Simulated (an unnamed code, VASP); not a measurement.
## PbO2 in VASP and in the unnamed code

```
CELL_PARAMETERS angstrom
4.99496 0.00000 0.00000
0.00000 4.99496 0.00000
0.00000 0.00000 3.40900
ATOMIC_POSITIONS crystal
Pb 0.00000 0.00000 0.00000
Pb 0.50000 0.50000 0.50000
O 0.30743 0.30743 0.00000
O 0.19257 0.80743 0.50000
O 0.80743 0.19257 0.50000
O 0.69257 0.69257 0.00000
```

Alike in both runs: task relaxation of cell and atoms; functional PBE; k mesh 4 × 4 × 6; occupations gaussian, width 0.1 eV; no spin polarisation.

```csv
,VASP,unnamed code
version,VASP 6.6.1,unnamed code
potentials or method,"VASP PAW PBE potentials, release 64 (Pb_d, O)","scalar-relativistic, plane waves, PAW"
plane-wave cutoff (eV),600,420
valence electrons in the cell,52,52
```

|  | VASP | unnamed code | unnamed code less VASP |
| --- | --- | --- | --- |
| gap on the k mesh at the Fermi level, each at its own relaxed structure (eV) | 0.16 | 0.16 | 0.000 |
| relaxed volume (Å³/atom) | 14.77 | 14.75 | -0.023 |
| relaxed length of the cell vector where the two differ most in proportion (Å) | 3.457 | 3.449 | -0.0075 |

Neither program's run includes spin-orbit coupling.

Run times:

- unnamed code: 18 s of wall time on 1 thread of an Arm Neoverse V1, started by `dft run input.yaml --threads 1 --pin off --max-ram 2560MiB --backend cpu --events-out ev --progress --plain --runs-dir out`.

Each run was timed once on a host shared with other jobs, which can slow it. The unnamed code's time covers its whole relaxation, of 4 steps. The unnamed code was a development build. These times show the scale of the cost.
